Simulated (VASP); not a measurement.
# HfN (Pm-3m) in VASP: relaxation of cell and atoms with LDA

Aim: the relaxation of cell and atoms of HfN with LDA.

All numbers are computed with VASP 6.6.1; they aren't measurements. Logs are shortened: lines on timing, memory, paths and dates and some standing lists are left out, and cuts for length are marked.

## 1. The cell of the first run

Symmetry: Pm-3m, No. 221, cubic system. Conventional cell: a = 2.830 Å, b = 2.830 Å, c = 2.830 Å, α = 90.00°, β = 90.00°, γ = 90.00°. Hf (site symmetry m-3m) has 8 N at 2.45 Å and 6 Hf at 2.83 Å within 3.2 Å. Within 3.2 Å of N (site symmetry m-3m) lie 8 Hf at 2.45 Å and 6 N at 2.83 Å.

## 2. Relaxation of cell and atoms, LDA

Input file INCAR:

```
ALGO     = Normal         # electronic algorithm
EDIFF    = 1E-7           # SCF threshold, eV
EDIFFG   = -0.02          # ionic threshold
ENCUT    = 600            # plane-wave cutoff, eV
GGA_COMPAT= False        
IBRION   = 2              # ionic algorithm
ISIF     = 3              # what is computed and relaxed
ISMEAR   = -1             # smearing method
LASPH    = True           # aspherical terms in the spheres
LCHARG   = False          # write CHGCAR
LREAL    = False          # projectors in reciprocal space
LWAVE    = False          # write WAVECAR
NELM     = 120            # most SCF steps
NELMIN   = 4            
NSW      = 80             # ionic steps
PREC     = Accurate       # precision mode
SIGMA    = 0.1            # smearing width, eV
```

Input file KPOINTS:

```
k-points
0
Gamma
  8 8 8
```

Input file POSCAR:

```
HfN
1.0
    2.8300000000      0.0000000000      0.0000000000
    0.0000000000      2.8300000000      0.0000000000
    0.0000000000      0.0000000000      2.8300000000
Hf N
1 1
Direct
    0.0000000000      0.0000000000      0.0000000000
    0.5000000000      0.5000000000      0.5000000000
```

Potentials or basis: VASP PAW LDA potentials, release 64 (Hf_pv, N).

Run with:

```
> cat potpaw_LDA.64/Hf_pv/POTCAR potpaw_LDA.64/N/POTCAR > POTCAR
> mpirun -np 1 vasp_std > vasp.out
```

OUTCAR:

```text
EDIFF = 1E-7
   EDIFFG = -0.02
   ENCUT = 600
   IBRION = 2
   ISIF = 3
   ISMEAR = -1
   LASPH = True
   LREAL = False
   NELM = 120
   NELMIN = 4
   NSW = 80
   PREC = Accurate

 ion  position               nearest neighbor table
   1  0.000  0.000  0.000-   2 2.45   2 2.45   2 2.45   2 2.45   2 2.45   2 2.45   2 2.45   2 2.45

   2  0.500  0.500  0.500-   1 2.45   1 2.45   1 2.45   1 2.45   1 2.45   1 2.45   1 2.45   1 2.45

  LATTYP: Found a simple cubic cell.
 ALAT       =     2.8300000000

  Lattice vectors:

 A1 = (   2.8300000000,   0.0000000000,   0.0000000000)
 A2 = (   0.0000000000,   2.8300000000,   0.0000000000)
 A3 = (   0.0000000000,   0.0000000000,   2.8300000000)

Analysis of symmetry for initial positions (statically):
=====================================================================
 Subroutine PRICEL returns:
 Original cell was already a primitive cell.

 Routine SETGRP: Setting up the symmetry group for a
 simple cubic supercell.

 Subroutine GETGRP returns: Found 48 space group operations
 (whereof 48 operations were pure point group operations)
 out of a pool of 48 trial point group operations.

The static configuration has the point symmetry O_h .

Analysis of symmetry for dynamics (positions and initial velocities):
=====================================================================
 Subroutine PRICEL returns:
 Original cell was already a primitive cell.

 Routine SETGRP: Setting up the symmetry group for a
 simple cubic supercell.

 Subroutine GETGRP returns: Found 48 space group operations
 (whereof 48 operations were pure point group operations)
 out of a pool of 48 trial point group operations.

The dynamic configuration has the point symmetry O_h .

 Subroutine INISYM returns: Found 48 space group operations
 (whereof 48 operations are pure point group operations),
 and found     1 'primitive' translations

----------------------------------------------------------------------------------------

                                     Primitive cell

  volume of cell :      22.6652

  direct lattice vectors                    reciprocal lattice vectors
     2.830000000  0.000000000  0.000000000     0.353356890  0.000000000  0.000000000
     0.000000000  2.830000000  0.000000000     0.000000000  0.353356890  0.000000000
     0.000000000  0.000000000  2.830000000     0.000000000  0.000000000  0.353356890

  length of vectors
     2.830000000  2.830000000  2.830000000     0.353356890  0.353356890  0.353356890

  position of ions in fractional coordinates (direct lattice)
     0.000000000  0.000000000  0.000000000
     0.500000000  0.500000000  0.500000000

  ion indices of the primitive-cell ions
   primitive index   ion index
                 1           1
                 2           2

----------------------------------------------------------------------------------------

 KPOINTS: k-points

Automatic generation of k-mesh.
 Grid dimensions read from file:
 generate k-points for:    8    8    8

 Generating k-lattice:

  Cartesian coordinates                     Fractional coordinates (reciprocal lattice)
     0.044169611  0.000000000  0.000000000     0.125000000  0.000000000  0.000000000
     0.000000000  0.044169611  0.000000000     0.000000000  0.125000000  0.000000000
     0.000000000  0.000000000  0.044169611     0.000000000  0.000000000  0.125000000

  Length of vectors
     0.044169611  0.044169611  0.044169611

  Shift w.r.t. Gamma in fractional coordinates (k-lattice)
     0.000000000  0.000000000  0.000000000

 Subroutine IBZKPT returns following result:
 ===========================================

 Found     35 irreducible k-points:

 Following reciprocal coordinates:
            Coordinates               Weight
  0.000000  0.000000  0.000000      1.000000
  0.125000  0.000000  0.000000      6.000000
  0.250000  0.000000  0.000000      6.000000
  0.375000  0.000000  0.000000      6.000000
  0.500000  0.000000  0.000000      3.000000
  0.125000  0.125000  0.000000     12.000000
[... 16 lines left out ...]
  0.375000  0.375000  0.125000     24.000000
  0.500000  0.375000  0.125000     24.000000
 [... further k-points ...]
   k-points           NKPTS =     35   k-points in BZ     NKDIM =     35   number of bands    NBANDS=     11
   number of dos      NEDOS =    301   number of ions     NIONS =      2
   total plane-waves  NPLWV =  13824
   dimension x,y,z NGX =    24 NGY =   24 NGZ =   24
   dimension x,y,z NGXF=    48 NGYF=   48 NGZF=   48
   ions per type =               1   1
   NGX,Y,Z   is equivalent  to a cutoff of  14.10, 14.10, 14.10 a.u.
   NGXF,Y,Z  is equivalent  to a cutoff of  28.20, 28.20, 28.20 a.u.
 SYSTEM =  unknown system
   PREC   = accura    normal or accurate (medium, high low for compatibility)
   ISTART =      0    job   : 0-new  1-cont  2-samecut
   ICHARG =      2    charge: 1-file 2-atom 10-const
   ISPIN  =      1    spin polarized calculation?
   LNONCOLLINEAR =      F non collinear calculations
   LSORBIT =      F    spin-orbit coupling
   LASPH  =      T    aspherical Exc in radial PAW
   ENCUT  =  600.0 eV  44.10 Ry    6.64 a.u.   5.65  5.65  5.65*2*pi/ulx,y,z
   NELM   =    120;   NELMIN=  4; NELMDL= -5     # of ELM steps
   EDIFF  = 0.1E-06   stopping-criterion for ELM
   LREAL  =      F    real-space projection
   EDIFFG = -.2E-01   stopping-criterion for IOM
   NSW    =     80    number of steps for IOM
   IBRION =      2    ionic relax: 0-MD 1-quasi-New 2-CG
   NFREE  =      1    steps in history (QN), initial steepest desc. (CG)
   ISIF   =      3    stress and relaxation
   ISYM   =      2    0-nonsym 1-usesym 2-fastsym
   POTIM  = 0.5000    time-step for ionic-motion
   TEBEG  =    0.0;   TEEND  =   0.0 temperature during run
   PSTRESS=    0.0 pullay stress
   NELECT =      15.0000    total number of electrons
   NUPDOWN=      -1.0000    fix difference up-down
   EMIN   =  10.00;   EMAX   =-10.00  energy-range for DOS
   EFERMI =   0.00;   METHOD = LEGACY
   ISMEAR =    -1;   SIGMA  =   0.10  broadening in eV -4-tet -1-fermi 0-gaus
   EFERMI_NEDOS =   21; number of points for ismear=-14 and -15
   IALGO  =     38    algorithm
   IMIX   =      4    mixing-type and parameters
     AMIX     =   0.40;   BMIX     =  1.00
     AMIX_MAG =   1.60;   BMIX_MAG =  1.00
  volume/ion in A,a.u.               =      11.33        76.48
  Fermi-wavevector in a.u.,A,eV,Ry     =   1.426655  2.695986 27.692524  2.035343
  Thomas-Fermi vector in A             =   2.546908
   LORBIT       =      0    0 simple, 1 ext, 2 COOP (PROOUT), +10 PAW based schemes
   GGA     = CA    functional components
   LHFCALC =     F    Hartree Fock is set to
   AEXX    =    0.0000 exact exchange contribution
   IVDW    =     0    specifies the selected vdW correction
   LEPSILON=     F    determine dielectric tensor
   LRPA    =     F    only Hartree local field effects (RPA)
 conjugate gradient relaxation of ions
 non-spin polarized calculation
  energy-cutoff  :      600.00
  volume of cell :       22.67
 maximum number of plane-waves:       772
 NGX is ok and might be reduce to    24

--------------------------------------- Ionic step        1  -------------------------------------------

 number of electron      14.9999998 magnetization

 Free energy of the ion-electron system (eV)
  ---------------------------------------------------
  ext. energy  EPLUGINS =         0.00000000
  ---------------------------------------------------
  free energy    TOTEN  =       -21.83916234 eV

  energy without entropy =      -21.81066439  energy(sigma->0) =      -21.82491336

------------------------ aborting loop because EDIFF is reached ----------------------------------------

  FORCE on cell =-STRESS in cart. coord.  units (eV):
  Direction    XX          YY          ZZ          XY          YZ          ZX
  --------------------------------------------------------------------------------------
  -------------------------------------------------------------------------------------
  Total       -2.5111586     -2.5111586     -2.5111586     -0.0000000     -0.0000000     -0.0000000
  in kB     -177.5110587   -177.5110587   -177.5110587     -0.0000000     -0.0000000     -0.0000000
  external PRESSURE =    -177.5110587 kB  Pullay stress =       0.0000000 kB
[... 93 lines left out ...]
  energy  without entropy=      -21.9103903700  energy(sigma->0) =      -21.92328392

--------------------------------------- Ionic step        4  -------------------------------------------

 number of electron      15.0000002 magnetization

 Free energy of the ion-electron system (eV)
  ---------------------------------------------------
  ext. energy  EPLUGINS =         0.00000000
  ---------------------------------------------------
  free energy    TOTEN  =       -21.93627185 eV

  energy without entropy =      -21.91055805  energy(sigma->0) =      -21.92341495

 E-fermi :   7.8816     XC(G=0): -13.5510

 val. band max:        7.8577645653   @ k =   0.5000   0.3750   0.1250
 cond. band min:       7.9155453600   @ k =   0.1250   0.1250   0.1250
 fundamental gap:      0.0577807946
 Fermi energy:         7.8815989307

 k-point     1 :       0.0000    0.0000    0.0000
  band No.  band energies     occupation
      1     -21.8128      2.00000
      2     -21.8128      2.00000
      3     -21.8128      2.00000
      4      -8.4290      2.00000
      5       5.2255      2.00000
      6       5.2255      2.00000
      7       6.8690      1.99992
      8       6.8690      1.99992
      9       6.8690      1.99992
     10      12.3452      0.00000
     11      14.7012      0.00000
[... 309 lines left out ...]
 k-point    24 :       0.5000    0.3750    0.1250
  band No.  band energies     occupation
      1     -23.1733      2.00000
      2     -22.9225      2.00000
      3     -21.7453      2.00000
      4      -6.1562      2.00000
      5       2.7593      2.00000
      6       3.2282      2.00000
      7       6.0213      2.00000
      8       7.8578      1.11861
      9      11.3355      0.00000
     10      11.8733      0.00000
     11      13.5030      0.00000

 [... further k-points ...]
[... 5 lines left out ...]
  --------------------------------------------------------------------------------------
  -------------------------------------------------------------------------------------
  Total       -0.0107732     -0.0107732     -0.0107732     -0.0000000      0.0000000     -0.0000000
  in kB       -0.8207445     -0.8207445     -0.8207445     -0.0000000      0.0000000     -0.0000000
  external PRESSURE =      -0.8207445 kB  Pullay stress =       0.0000000 kB
[... 17 lines left out ...]
  FREE ENERGIE OF THE ION-ELECTRON SYSTEM (eV)
  ---------------------------------------------------
  free  energy   TOTEN  =       -21.9362718537 eV

  energy  without entropy=      -21.9105580504  energy(sigma->0) =      -21.92341495

 reached required accuracy - stopping structural energy minimisation
```

Wall time 14 s (1 thread of Intel Xeon 8481C, shared host); peak memory 0.15 GiB.

Results:

| Quantity | Value |
| --- | --- |
| Free energy | -21.9363 eV |
| Relaxed volume | 10.52 Å³/atom |
| Relaxed cell | a = 2.760 Å, b = 2.760 Å, c = 2.760 Å, α = 90.00°, β = 90.00°, γ = 90.00° |
| Space group after relaxing (to 0.1 Å) | Pm-3m (No. 221) |
| Energy gained by relaxing | 48.6 meV/atom |
| Ionic steps | 4 |
| Pressure after relaxing | -0.1 GPa |
| Band gap on the k mesh | zero (an odd number of electrons rules out a gap without spin polarisation) |

The path:
| step | energy change (eV) | largest force (eV/Å) | pressure (GPa) | volume (Å³) |
| --- | --- | --- | --- | --- |
| 1 | 0.0000 | 0.0000 | -17.75 | 22.67 |
| 2 | 0.1531 | 0.0000 | 39.63 | 18.79 |
| 3 | -0.0970 | 0.0000 | -0.64 | 21.07 |
| 4 | -0.0971 | 0.0000 | -0.08 | 21.03 |

Final structure:
```
CELL_PARAMETERS angstrom
2.76026 0.00000 0.00000
0.00000 2.76026 0.00000
0.00000 0.00000 2.76026
ATOMIC_POSITIONS crystal
Hf 0.00000 0.00000 0.00000
N 0.50000 0.50000 0.50000
```

Levels at points of the mesh, in eV from the Fermi level:
| k point | band 4 | band 5 | band 6 | band 7 | band 8 | band 9 | band 10 | band 11 |
| --- | --- | --- | --- | --- | --- | --- | --- | --- |
| (0.00, 0.00, 0.00) | -16.31 | -2.66 | -2.66 | -1.01 | -1.01 | -1.01 | 4.46 | 6.82 |
| (0.50, 0.00, 0.00) | -13.47 | -8.03 | -2.80 | -2.80 | -1.32 | 6.21 | 7.51 | 7.69 |
| (0.50, 0.50, 0.00) | -14.34 | -4.00 | -4.00 | -1.42 | -0.50 | 3.06 | 3.22 | 3.22 |
| (0.50, 0.50, 0.50) | -12.35 | -7.26 | -7.26 | -7.26 | 8.45 | 8.45 | 8.45 | 10.41 |

Caveat: spin-orbit coupling is left out, which moves the levels of the heavy elements; an odd number of electrons without spin polarisation forces a metal; a magnetic or distorted state may lie lower.

The gap in the log of VASP goes by the Fermi energy; the results here count the filled bands.